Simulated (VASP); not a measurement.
Set up this calculation in VASP 6.6.1, as the native input.

- Task: relaxation of cell and atoms
- Functional: PBE
- Potentials or basis: VASP PAW PBE potentials, release 64 (Sn_d, S, Te)
- Cutoff: 500 eV
- k mesh: 12 × 12 × 1
- Occupations: fermi-dirac, width 0.02 eV
- Spin: no spin polarisation
- Dipole correction: yes
- Further INCAR settings: ALGO = Normal; EDIFF = 1e-07; NELMDL = -8; IBRION = 2; EDIFFG = -0.005; NSW = 80; ISIF = 3

The structure of SnTeS lies in POSCAR:

```
SnTeS
1.0
    3.9060735200      0.0000000000      0.0000000000
   -1.9530367600      3.3827588974      0.0000000000
    0.0000000000      0.0000000000     18.0000000000
Sn S Te
1 1 1
Direct
    0.0000000000      0.0000000000      0.5000000000
    0.3333333333      0.6666666667      0.5881770118
    0.6666666667      0.3333333333      0.4118229882
```

These files were run (other wordings do the same):

INCAR

```
SYSTEM = SnTeS
ALGO = Normal ; DIPOL = 0.5 0.5 0.500
EDIFF = 1E-7 ; EDIFFG = -0.005
ENCUT = 500 ; GGA = PE
GGA_COMPAT = .FALSE. ; IBRION = 2
IDIPOL = 3 ; ISIF = 3
ISMEAR = -1 ; LASPH = .TRUE.
LATTICE_CONSTRAINTS = .TRUE. .TRUE. .FALSE. ; LCHARG = .FALSE.
LDIPOL = .TRUE. ; LREAL = .FALSE.
LWAVE = .FALSE. ; NELM = 120
NELMDL = -8 ; NELMIN = 4
NSW = 80 ; PREC = Accurate
SIGMA = 0.02
```

KPOINTS

```
k-points
0
G
  12 12 1
  0 0 0
```

Potentials or basis: VASP PAW PBE potentials, release 64 (Sn_d, S, Te).

The run is started by

```sh
$ cat potpaw_PBE.64/Sn_d/POTCAR potpaw_PBE.64/S/POTCAR potpaw_PBE.64/Te/POTCAR > POTCAR
$ mpirun -np 1 vasp_std > vasp.out
```

It gave:

```
Relaxed cell                          : a = 3.895 Å, b = 3.895 Å, c = 18.000 Å, α = 90.00°, β = 90.00°, γ = 120.00°
Space group after relaxing (to 0.1 Å) : P3m1 (No. 156)
Energy gained by relaxing             : 117.7 meV/atom
Ionic steps                           : 12
Band gap on the k mesh                : zero (bands 13 and 14 overlap by 0.46 eV)
```

Caveat: the relaxation moved the vacuum too, so the length across it says nothing of the material; spin-orbit coupling is left out, which moves the levels of the heavy elements.

Run time: 8.1 min on 1 thread of AMD EPYC 9R45 96-Core Processor (Zen 5), with other jobs on the host, peak memory 0.37 GiB.
